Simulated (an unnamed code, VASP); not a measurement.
## MgSe: VASP beside the unnamed code

Contents of INCAR:

```
SYSTEM = MgSe
PREC = Accurate
ENCUT = 600
EDIFF = 1E-6
ISMEAR = 0
SIGMA = 0.1
LREAL = .False.
LASPH = .True.
NELM = 120
ALGO = Normal
ISIF = 2
LWAVE = .False.
LCHARG = .False.
GGA = CA
NBANDS = 11
GGA_COMPAT = .False.
```

File KPOINTS:

```
regular mesh
0
Gamma
  6 6 6
  0 0 0
```

Contents of POSCAR:

```
MgSe
1.0
    0.0000000000      2.9750000000      2.9750000000
    2.9750000000      0.0000000000      2.9750000000
    2.9750000000      2.9750000000      0.0000000000
Mg Se
1 1
Direct
    0.0000000000      0.0000000000      0.0000000000
    0.2500000000      0.2500000000      0.2500000000
```

Input for the unnamed code:

```yaml
crystal:
  lattice:
    - [0.0, 2.975, 2.975]
    - [2.975, 0.0, 2.975]
    - [2.975, 2.975, 0.0]
  atoms:
    - { symbol: Mg, position: [0.0, 0.0, 0.0] }
    - { symbol: Se, position: [0.25, 0.25, 0.25] }
basis:
  ecutwfc: 420
kpoints:
  mp_grid: { grid: [6, 6, 6] }
hamiltonian:
  xc: lda
  pseudopotentials: { kind: paw, paw: { folder: soft_1 } }
scf:
  occupations: { method: gaussian, width: 0.1 }
output:
  forces: true
  stress: true
  eigenvalues: true
```

Alike in both runs: task single point; functional LDA; k mesh 6 × 6 × 6; occupations gaussian, width 0.1 eV; no spin polarisation.

```csv
,VASP,unnamed code
version,VASP 6.6.1,unnamed code
potentials or method,"VASP PAW LDA potentials, release 64 (Mg, Se), cutoff 600 eV","scalar-relativistic, plane waves, PAW"
valence electrons in the cell,8,26
```

|  | VASP | unnamed code | unnamed code less VASP |
| --- | --- | --- | --- |
| gap on the k mesh at the Fermi level (eV) | 2.39 | 2.38 | -0.017 |
| least direct gap on the mesh (eV) | 2.39 | 2.38 | -0.017 |
| pressure (GPa) | -2.0 | -1.9 | +0.15 |

LDA's correlation is that of Perdew and Zunger in VASP and of Perdew and Wang (1992) in the unnamed code. VASP's potentials hold 8 valence electrons a cell and the unnamed code's 26, so a difference there can come from the potentials and not from the codes.

Cost of the runs:

- unnamed code: 0.36 s of wall time on 4 threads of an Intel Xeon 6975P-C (Granite Rapids), started by `dft run input.yaml --threads 4 --pin off --max-ram 12288MiB --backend cpu --events-out ev --progress --plain --runs-dir out`.

Each run was timed once on a shared host, so it is rough. A run may also have computed things that aren't shown. The unnamed code was a development build. These times show the scale of the cost.
